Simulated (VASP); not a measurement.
Crystal: V3F.

```
V F
1.0
     3.63911    0.00000    0.00000
     0.00000    3.63911    0.00000
     0.00000    0.00000    3.63911
V F
3 1
Cartesian
  0.0000 1.8196 1.8196
  1.8196 0.0000 1.8196
  1.8196 1.8196 0.0000
  0.0000 0.0000 0.0000
```

| Item | Value |
| --- | --- |
| Program | VASP 6.6.1 |
| Task | relaxation of cell and atoms |
| Functional | PBE |
| Potentials or basis | VASP PAW PBE potentials, release 64 (V_sv, F) |
| Cutoff | 600 eV |
| k mesh | 6 × 6 × 6 |
| Occupations | gaussian, width 0.1 eV |
| Spin | no spin polarisation |

At the start: pressure 10.2 GPa; volume 12.05 Å³/atom.

Question: Where does the relaxation end?

Answer: Over 3 steps the energy falls by 24.8 meV/atom and the volume is 12.87 Å³/atom (+6.8 %); space group Pm-3m (No. 221, to 0.1 Å) before and after.

Step by step:
```
step  energy change (eV)  largest force (eV/Å)  pressure (GPa)  volume (Å³)
   1              0.0000                0.0000           10.19        48.19
   2             -0.0600                0.0000           -5.36        53.74
   3             -0.0992                0.0000           -0.02        51.49
```

Final structure:
```cif
data_structure
_symmetry_space_group_name_H-M 'P 1'
_symmetry_Int_Tables_number 1
_cell_length_a 3.7202
_cell_length_b 3.7202
_cell_length_c 3.7202
_cell_angle_alpha 90.000
_cell_angle_beta 90.000
_cell_angle_gamma 90.000
_cell_volume 51.49
loop_
_atom_site_label
_atom_site_type_symbol
_atom_site_fract_x
_atom_site_fract_y
_atom_site_fract_z
_atom_site_occupancy
V1 V 0.00000 0.50000 0.50000 1
V2 V 0.50000 0.00000 0.50000 1
V3 V 0.50000 0.50000 0.00000 1
F1 F 0.00000 0.00000 0.00000 1
```

Caveat: the run has no spin polarisation.

The PBE cell relaxation behind this (4 atoms in its input) needed 1.8 min on one MPI rank of virtual AMD Turin. The command was `mpirun -np 1 vasp_std > vasp.out`. The host was shared, so the time is rough.
